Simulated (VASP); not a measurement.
# Mg2O (P4/mmm) in VASP: a series of runs

The runs below take Mg2O through single point, with PBE.

Everything below comes from runs of VASP 6.6.1. Logs are shortened: lines on timing, memory, paths and dates and some standing lists are left out, and cuts for length are marked.

### 1 The cell of the first run

It takes space group P4/mmm (No. 123, tetragonal). The conventional cell has a = 3.802 Å, b = 3.802 Å, c = 2.930 Å, α = 90.00°, β = 90.00°, γ = 90.00°. Mg (site symmetry mmm) has 4 O at 2.40 Å and 6 Mg at 2.69 to 2.93 Å within 3.2 Å. Within 3.2 Å of O (site symmetry 4/mmm) lie 8 Mg at 2.40 Å and 2 O at 2.93 Å.

The cell was generated, and may not be a known phase.

### 2 Single point, PBE

The input, INCAR:

```
SYSTEM = Mg2O
ALGO = Normal
EDIFF = 1E-6
ENCUT = 600
GGA = PE
GGA_COMPAT = .FALSE.
ISIF = 2
ISMEAR = 0
LASPH = .TRUE.
LCHARG = .TRUE.
LELF = .TRUE.
LREAL = .FALSE.
LVHAR = .TRUE.
LWAVE = .FALSE.
NBANDS = 12
NELM = 120
PREC = Accurate
SIGMA = 0.2
```

The input, KPOINTS:

```
k-points
0
G
  5 5 7
  0 0 0
```

The input, POSCAR:

```
Mg2O
1.0
    3.8015305383      0.0000000000      0.0000000000
    0.0000000000      3.8015305383      0.0000000000
    0.0000000000      0.0000000000      2.9301025925
Mg O
2 1
Direct
    0.0000000000      0.5000000000      0.5000000000
    0.5000000000      0.0000000000      0.5000000000
    0.0000000000      0.0000000000      0.0000000000
```

Potentials or basis: VASP PAW PBE potentials, release 64 (Mg, O).

Run with:

```bash
> cat potpaw_PBE.64/Mg/POTCAR potpaw_PBE.64/O/POTCAR > POTCAR
> mpirun -np 1 vasp_std > vasp.out
```

OUTCAR:

```text
SYSTEM = Mg2O
   EDIFF = 1E-6
   ENCUT = 600
   GGA = PE
   ISIF = 2
   ISMEAR = 0
   LASPH = .TRUE.
   LREAL = .FALSE.
   NELM = 120
   PREC = Accurate

 ion  position               nearest neighbor table
   1  0.000  0.500  0.500-   3 2.40   3 2.40   3 2.40   3 2.40   2 2.69   2 2.69   2 2.69   2 2.69

   2  0.500  0.000  0.500-   3 2.40   3 2.40   3 2.40   3 2.40   1 2.69   1 2.69   1 2.69   1 2.69

   3  0.000  0.000  0.000-   1 2.40   2 2.40   1 2.40   2 2.40   1 2.40   1 2.40   2 2.40   2 2.40

  LATTYP: Found a simple tetragonal cell.
 ALAT       =     3.8015305383
 C/A-ratio  =     0.7707691844

  Lattice vectors:

 A1 = (   3.8015305383,   0.0000000000,   0.0000000000)
 A2 = (   0.0000000000,   3.8015305383,   0.0000000000)
 A3 = (   0.0000000000,   0.0000000000,   2.9301025925)

Analysis of symmetry for initial positions (statically):
=====================================================================
 Subroutine PRICEL returns:
 Original cell was already a primitive cell.

 Routine SETGRP: Setting up the symmetry group for a
 simple tetragonal supercell.

 Subroutine GETGRP returns: Found 16 space group operations
 (whereof 16 operations were pure point group operations)
 out of a pool of 16 trial point group operations.

The static configuration has the point symmetry D_4h.

Analysis of symmetry for dynamics (positions and initial velocities):
=====================================================================
 Subroutine PRICEL returns:
 Original cell was already a primitive cell.

 Routine SETGRP: Setting up the symmetry group for a
 simple tetragonal supercell.

 Subroutine GETGRP returns: Found 16 space group operations
 (whereof 16 operations were pure point group operations)
 out of a pool of 16 trial point group operations.

The dynamic configuration has the point symmetry D_4h.

 Subroutine INISYM returns: Found 16 space group operations
 (whereof 16 operations are pure point group operations),
 and found     1 'primitive' translations

----------------------------------------------------------------------------------------

                                     Primitive cell

  volume of cell :      42.3448

  direct lattice vectors                    reciprocal lattice vectors
     3.801530538  0.000000000  0.000000000     0.263051944  0.000000000  0.000000000
     0.000000000  3.801530538  0.000000000     0.000000000  0.263051944  0.000000000
     0.000000000  0.000000000  2.930102592     0.000000000  0.000000000  0.341284978

  length of vectors
     3.801530538  3.801530538  2.930102592     0.263051944  0.263051944  0.341284978

  position of ions in fractional coordinates (direct lattice)
     0.000000000  0.500000000  0.500000000
     0.500000000  0.000000000  0.500000000
     0.000000000  0.000000000  0.000000000

  ion indices of the primitive-cell ions
   primitive index   ion index
                 1           1
                 2           2
                 3           3

----------------------------------------------------------------------------------------

 KPOINTS: k-points

Automatic generation of k-mesh.
 Grid dimensions read from file:
 generate k-points for:    5    5    7

 Generating k-lattice:

  Cartesian coordinates                     Fractional coordinates (reciprocal lattice)
     0.052610389  0.000000000  0.000000000     0.200000000  0.000000000  0.000000000
     0.000000000  0.052610389  0.000000000     0.000000000  0.200000000  0.000000000
     0.000000000  0.000000000  0.048754997     0.000000000  0.000000000  0.142857143

  Length of vectors
     0.052610389  0.052610389  0.048754997

  Shift w.r.t. Gamma in fractional coordinates (k-lattice)
     0.000000000  0.000000000  0.000000000

 Subroutine IBZKPT returns following result:
 ===========================================

 Found     24 irreducible k-points:

 Following reciprocal coordinates:
            Coordinates               Weight
  0.000000  0.000000  0.000000      1.000000
  0.200000  0.000000  0.000000      4.000000
  0.400000  0.000000  0.000000      4.000000
  0.200000  0.200000  0.000000      4.000000
  0.400000  0.200000  0.000000      8.000000
  0.400000  0.400000  0.000000      4.000000
[... 16 lines left out ...]
  0.400000  0.200000  0.428571     16.000000
  0.400000  0.400000  0.428571      8.000000
   k-points           NKPTS =     24   k-points in BZ     NKDIM =     24   number of bands    NBANDS=     12
   number of dos      NEDOS =    301   number of ions     NIONS =      3
   total plane-waves  NPLWV =  21600
   dimension x,y,z NGX =    30 NGY =   30 NGZ =   24
   dimension x,y,z NGXF=    60 NGYF=   60 NGZF=   48
   ions per type =               2   1
   NGX,Y,Z   is equivalent  to a cutoff of  13.12, 13.12, 13.62 a.u.
   NGXF,Y,Z  is equivalent  to a cutoff of  26.24, 26.24, 27.23 a.u.
 SYSTEM =  Mg2O
   PREC   = accura    normal or accurate (medium, high low for compatibility)
   ISTART =      0    job   : 0-new  1-cont  2-samecut
   ICHARG =      2    charge: 1-file 2-atom 10-const
   ISPIN  =      1    spin polarized calculation?
   LNONCOLLINEAR =      F non collinear calculations
   LSORBIT =      F    spin-orbit coupling
   LASPH  =      T    aspherical Exc in radial PAW
   ENCUT  =  600.0 eV  44.10 Ry    6.64 a.u.   7.59  7.59  5.85*2*pi/ulx,y,z
   NELM   =    120;   NELMIN=  2; NELMDL= -5     # of ELM steps
   EDIFF  = 0.1E-05   stopping-criterion for ELM
   LREAL  =      F    real-space projection
[... 7 lines left out ...]
   TEBEG  =    0.0;   TEEND  =   0.0 temperature during run
   PSTRESS=    0.0 pullay stress
   NELECT =      10.0000    total number of electrons
   NUPDOWN=      -1.0000    fix difference up-down
   EMIN   =  10.00;   EMAX   =-10.00  energy-range for DOS
   EFERMI =   0.00;   METHOD = LEGACY
   ISMEAR =     0;   SIGMA  =   0.20  broadening in eV -4-tet -1-fermi 0-gaus
   EFERMI_NEDOS =   21; number of points for ismear=-14 and -15
   IALGO  =     38    algorithm
   IMIX   =      4    mixing-type and parameters
     AMIX     =   0.40;   BMIX     =  1.00
     AMIX_MAG =   1.60;   BMIX_MAG =  1.00
  volume/ion in A,a.u.               =      14.11        95.25
  Fermi-wavevector in a.u.,A,eV,Ry     =   1.011909  1.912231 13.931826  1.023960
  Thomas-Fermi vector in A             =   2.144987
   LORBIT       =      0    0 simple, 1 ext, 2 COOP (PROOUT), +10 PAW based schemes
   GGA     = PE    functional components
   LHFCALC =     F    Hartree Fock is set to
   AEXX    =    0.0000 exact exchange contribution
   IVDW    =     0    specifies the selected vdW correction
   LEPSILON=     F    determine dielectric tensor
   LRPA    =     F    only Hartree local field effects (RPA)
 non-spin polarized calculation
 Gauss-broadening in eV      SIGMA  =   0.20
  energy-cutoff  :      600.00
  volume of cell :       42.34
 maximum number of plane-waves:      1424
 NGX is ok and might be reduce to    30
   NGX = 15   NGY = 15   NGZ = 11

 number of electron      10.0000002 magnetization

 Free energy of the ion-electron system (eV)
  ---------------------------------------------------
  ext. energy  EPLUGINS =         0.00000000
  ---------------------------------------------------
  free energy    TOTEN  =       -10.84116071 eV

  energy without entropy =      -10.83363124  energy(sigma->0) =      -10.83739597

 E-fermi :   4.6682     XC(G=0):  -9.6782

 val. band max:        4.5772512309   @ k =   0.4000   0.4000   0.4286
 cond. band min:       4.6769819405   @ k =   0.4000   0.0000   0.0000
 fundamental gap:      0.0997307096
 Fermi energy:         4.6681671062

 k-point     1 :       0.0000    0.0000    0.0000
  band No.  band energies     occupation
      1     -14.7875      2.00000
      2      -0.4934      2.00000
      3      -0.4934      2.00000
      4      -0.3063      2.00000
      5       1.0749      2.00000
      6       7.9477      0.00000
      7       9.6593      0.00000
      8       9.6593      0.00000
      9      10.4956      0.00000
     10      12.8785      0.00000
     11      13.7205      0.00000
     12      15.8066      0.00000

 k-point     2 :       0.2000    0.0000    0.0000
  band No.  band energies     occupation
      1     -14.7459      2.00000
      2      -1.7307      2.00000
      3      -0.4320      2.00000
      4       1.0805      2.00000
      5       1.0829      2.00000
      6       6.8656      0.00000
      7       9.2293      0.00000
      8       9.4940      0.00000
      9      11.6736      0.00000
     10      13.5007      0.00000
     11      14.1630      0.00000
     12      15.6700      0.00000

 k-point     3 :       0.4000    0.0000    0.0000
  band No.  band energies     occupation
      1     -14.6768      2.00000
      2      -2.5588      2.00000
      3      -0.3278      2.00000
      4       1.0898      2.00000
      5       2.7149      2.00000
      6       4.6770      0.95030
      7       8.5955      0.00000
      8      10.7053      0.00000
      9      12.3259      0.00000
     10      13.3233      0.00000
     11      15.4369      0.00000
     12      16.1592      0.00000

 k-point     4 :       0.2000    0.2000    0.0000
  band No.  band energies     occupation
      1     -14.7059      2.00000
      2      -1.8073      2.00000
      3      -1.0348      2.00000
      4       1.0852      2.00000
      5       1.9271      2.00000
      6       6.6314      0.00000
      7       7.4700      0.00000
      8      11.1296      0.00000
      9      11.8646      0.00000
     10      13.4783      0.00000
     11      15.0757      0.00000
     12      15.7177      0.00000

 k-point     5 :       0.4000    0.2000    0.0000
  band No.  band energies     occupation
      1     -14.6398      2.00000
      2      -2.3451      2.00000
      3      -1.0308      2.00000
      4       1.0929      2.00000
      5       2.9600      2.00000
      6       4.9743      0.03040
      7       7.7637      0.00000
      8      10.4500      0.00000
      9      13.4956      0.00000
     10      13.9800      0.00000
     11      15.7456      0.00000
     12      16.8559      0.00000
[... 228 lines left out ...]
      1     -14.1901      2.00000
      2      -2.0973      2.00000
      3      -0.9684      2.00000
      4       0.2186      2.00000
      5       3.7662      2.00000
      6       6.5962      0.00000
      7       8.1453      0.00000
      8       9.6372      0.00000
      9      10.6735      0.00000
     10      11.9928      0.00000
     11      13.9201      0.00000
     12      14.1241      0.00000

 k-point    22 :       0.2000    0.2000    0.4286
  band No.  band energies     occupation
      1     -14.2030      2.00000
      2      -2.2576      2.00000
      3      -0.3766      2.00000
      4      -0.1879      2.00000
      5       4.0184      2.00000
      6       6.1545      0.00000
      7       8.2789      0.00000
      8       9.8896      0.00000
      9      10.2344      0.00000
     10      11.7333      0.00000
     11      13.0919      0.00000
     12      16.0433      0.00000

 k-point    23 :       0.4000    0.2000    0.4286
  band No.  band energies     occupation
      1     -14.1732      2.00000
      2      -1.9787      2.00000
      3      -0.8554      2.00000
      4      -0.1419      2.00000
      5       4.0303      1.99999
      6       7.0094      0.00000
      7       7.8590      0.00000
      8       8.9700      0.00000
      9       9.9187      0.00000
     10      11.7512      0.00000
     11      11.9186      0.00000
     12      16.6474      0.00000

 k-point    24 :       0.4000    0.4000    0.4286
  band No.  band energies     occupation
      1     -14.1457      2.00000
      2      -1.7663      2.00000
      3      -0.6766      2.00000
      4      -0.6181      2.00000
      5       4.5773      1.47969
      6       7.0719      0.00000
      7       7.0828      0.00000
      8       8.0438      0.00000
      9      10.2084      0.00000
     10      10.4032      0.00000
     11      12.0901      0.00000
     12      16.5354      0.00000

------------------------ aborting loop because EDIFF is reached ----------------------------------------

  FORCE on cell =-STRESS in cart. coord.  units (eV):
  Direction    XX          YY          ZZ          XY          YZ          ZX
  --------------------------------------------------------------------------------------
  -------------------------------------------------------------------------------------
  Total       -0.0929866     -0.0929866     -0.0360345      0.0000000      0.0000000      0.0000000
  in kB       -3.5182849     -3.5182849     -1.3634201      0.0000000      0.0000000      0.0000000
  external PRESSURE =      -2.7999966 kB  Pullay stress =       0.0000000 kB

 VOLUME and BASIS-vectors are now :
 -----------------------------------------------------------------------------
  energy-cutoff  :      600.00
  volume of cell :       42.34
      direct lattice vectors                 reciprocal lattice vectors
     3.801530538  0.000000000  0.000000000     0.263051944  0.000000000  0.000000000
     0.000000000  3.801530538  0.000000000     0.000000000  0.263051944  0.000000000
     0.000000000  0.000000000  2.930102592     0.000000000  0.000000000  0.341284978

 POSITION                                       TOTAL-FORCE (eV/Angst)
 -----------------------------------------------------------------------------------
      0.00000      1.90077      1.46505         0.000000      0.000000      0.000000
      1.90077      0.00000      1.46505         0.000000      0.000000      0.000000
      0.00000      0.00000      0.00000         0.000000      0.000000      0.000000
 -----------------------------------------------------------------------------------
    total drift:                               -0.000000     -0.000000     -0.000000

  FREE ENERGIE OF THE ION-ELECTRON SYSTEM (eV)
  ---------------------------------------------------
  free  energy   TOTEN  =       -10.8411607108 eV

  energy  without entropy=      -10.8336312386  energy(sigma->0) =      -10.83739597
```

Wall time 28 s (1 thread of Intel Xeon 8259CL, shared host); peak memory 0.13 GiB.

Results:

* Free energy: -10.8412 eV
* Pressure: -0.3 GPa
* Band gap on the k mesh: 0.10 eV (least direct gap 1.86 eV)

Levels at points of the mesh, in eV from the valence-band top:
| k point | band 2 | band 3 | band 4 | band 5 | band 6 | band 7 | band 8 | band 9 |
| --- | --- | --- | --- | --- | --- | --- | --- | --- |
| (0.00, 0.00, 0.00) | -5.07 | -5.07 | -4.88 | -3.50 | 3.37 | 5.08 | 5.08 | 5.92 |

A k mesh can miss the band edges.

### 3 Single point, PBE

This run uses another cell than the first one, of 14.15 Å³/atom.

The input, INCAR:

```
PREC = Accurate ; ENCUT = 600
EDIFF = 1E-6 ; ISMEAR = 0
SIGMA = 0.2 ; LREAL = False
LASPH = True ; NELM = 120
ALGO = Normal ; ISIF = 2
LWAVE = False ; LCHARG = False
GGA = PE ; NBANDS = 12
GGA_COMPAT = False
```

The input, KPOINTS:

```
Automatic mesh
0
Gamma
  6 6 4
```

The input, POSCAR:

```
Mg2O
1.0
    2.8050255077      0.0000000000      0.0000000000
    0.0000000000      2.8050255077      0.0000000000
    0.0000000000      0.0000000000      5.3949971013
Mg O
2 1
Direct
    0.5000000000      0.5000000000      0.7559526237
    0.5000000000      0.5000000000      0.2440473763
    0.0000000000      0.0000000000      0.0000000000
```

Potentials or basis: VASP PAW PBE potentials, release 64 (Mg, O).

Run with:

```bash
> cat potpaw_PBE.64/Mg/POTCAR potpaw_PBE.64/O/POTCAR > POTCAR
> mpirun -np 1 vasp_std > vasp.out
```

It took 39 s on 1 thread of Intel Xeon 8259CL, shared host; peak memory 0.14 GiB.

Results (log left out):

* Free energy: -11.1097 eV
* Pressure: -0.4 GPa
* Largest force: 0.059 eV/Å
* Band gap on the k mesh: zero (bands 5 and 6 overlap by 3.74 eV)

Forces in eV/Å, atoms in the order of the input:
```
Mg   0.000  0.000  0.059
Mg   0.000  0.000 -0.059
O    0.000  0.000  0.000
```

Levels at points of the mesh, in eV from the Fermi level:
```
           k point  band 2  band 3  band 4  band 5  band 6  band 7  band 8  band 9
(0.00, 0.00, 0.00)   -6.82   -5.69   -3.63   -3.63    1.61    2.25    7.69    8.58
(0.50, 0.00, 0.00)   -7.77   -5.42   -3.23   -1.07   -0.77    2.50    5.16    6.73
(0.50, 0.50, 0.00)   -6.40   -6.40   -4.59    1.90    2.96    2.96    4.25    4.85
(0.00, 0.00, 0.50)   -7.79   -3.63   -3.63   -3.12   -1.60    4.10    7.80    8.42
(0.50, 0.00, 0.50)   -7.69   -5.67   -3.22   -1.61    0.35    2.58    4.53    7.06
(0.50, 0.50, 0.50)   -6.38   -6.38   -4.66    2.11    2.11    2.52    3.71    5.46
```

Caveat: the k points lie up to 0.37 Å⁻¹ apart, too coarse for converged energies and pressures of a metal.

The gap in the log of VASP goes by the Fermi energy; the results here count the filled bands.